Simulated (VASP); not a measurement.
# MoS2: single point with PBE+D3(BJ)

MoS2:

```
Mo S
1.0
     3.02340    0.00000    0.00000
    -1.51170    2.61834    0.00000
     0.00000    0.00000   12.74900
Mo S
2 4
Direct
  0.66667 0.33333 0.25014
  0.33333 0.66667 0.74986
  0.33333 0.66667 0.37960
  0.66667 0.33333 0.87931
  0.33333 0.66667 0.12069
  0.66667 0.33333 0.62040
```

```yaml
Program: VASP 6.6.1
Task: single point
Functional: PBE
Dispersion: D3(BJ)
Potentials_or_basis: VASP PAW PBE potentials, release 64 (Mo_sv, S)
Cutoff: 520 eV
k_mesh: 12 × 12 × 4
Occupations: gaussian, width 0.05 eV
Spin: no spin polarisation
```

The pressure is 3.7 GPa. The largest force is 0.673 eV/Å. The band gap on the k mesh is 1.05 eV (least direct gap 1.86 eV). The dispersion energy per atom is -0.450 eV.

Forces on the atoms (eV/Å):
```
Mo   0.000  0.000 -0.001
Mo   0.000  0.000  0.001
S    0.000  0.000 -0.673
S    0.000  0.000 -0.672
S    0.000  0.000  0.672
S    0.000  0.000  0.673
```

Stress tensor (GPa, compression positive):
```
 9.82  0.00  0.00
 0.00  9.82  0.00
 0.00  0.00 -8.65
```

Levels at points of the mesh, in eV from the valence-band top:
```csv
k point,band 24,band 25,band 26,band 27,band 28,band 29
"(0.00, 0.00, 0.00)",-1.01,-1.01,-0.12,3.00,3.00,3.02
"(0.50, 0.00, 0.00)",-0.92,-0.68,-0.49,2.71,2.79,2.82
"(0.00, 0.00, 0.50)",-1.03,-0.44,-0.43,3.01,3.01,3.01
"(0.50, 0.00, 0.50)",-0.94,-0.59,-0.59,2.81,2.81,2.93
```

Run time: 2.1 min on 1 thread of Intel Xeon 8481C, on a shared host, peak memory 0.36 GiB.

Caveat: the stress differs along the axes, from -9 to 10 GPa. A k mesh can miss the band edges.
